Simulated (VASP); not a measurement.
A run of VASP 6.6.1 is set up as follows.

Contents of INCAR:

```
PREC = Accurate
ENCUT = 600
EDIFF = 1E-6
ISMEAR = -1
SIGMA = 0.1
LREAL = False
LASPH = True
NELM = 200
ALGO = Normal
ISIF = 2
LWAVE = False
LCHARG = False
GGA = PE
NBANDS = 45
GGA_COMPAT = False
LMAXMIX = 6
```

File KPOINTS:

```
Automatic mesh
0
Gamma
  6 6 6
```

File POSCAR:

```
YbRu2Au2
1.0
    0.0000000000      4.2015330000      0.0000000000
    4.2015330000      0.0000000000      0.0000000000
    2.1007660000      2.1007660000     -4.8797960000
Au Ru Yb
2 2 1
Direct
    0.3750000000      0.3750000000      0.2500000000
    0.6250000000      0.6250000000      0.7500000000
    0.7500000000      0.2500000000      0.5000000000
    0.2500000000      0.7500000000      0.5000000000
    0.0000000000      0.0000000000      0.0000000000
```

Potentials or basis: VASP PAW PBE potentials, release 64 (Au, Ru_pv, Yb).

Launch:

```bash
$ cat potpaw_PBE.64/Au/POTCAR potpaw_PBE.64/Ru_pv/POTCAR potpaw_PBE.64/Yb/POTCAR > POTCAR
$ mpirun -np 1 vasp_std > vasp.out
```

(1) What does it give for the pressure?

(2) What does it give for the largest force?

(3) Estimate the band gap on the k mesh.

Results:

(1) 34.8 GPa.

(2) 2.429 eV/Å.

(3) zero (bands 37 and 38 overlap by 0.70 eV).

Caveat: the stress differs along the axes, from 33 to 39 GPa; spin-orbit coupling is left out, which moves the levels of the heavy elements; forces of over 1 eV/Å act on the atoms, so gaps and moduli don't describe the material at rest.

Timing: the PBE single point behind this (5 atoms in its input) took 7.4 min on one MPI rank of Intel Xeon 8481C. The host was shared, so the time is rough.
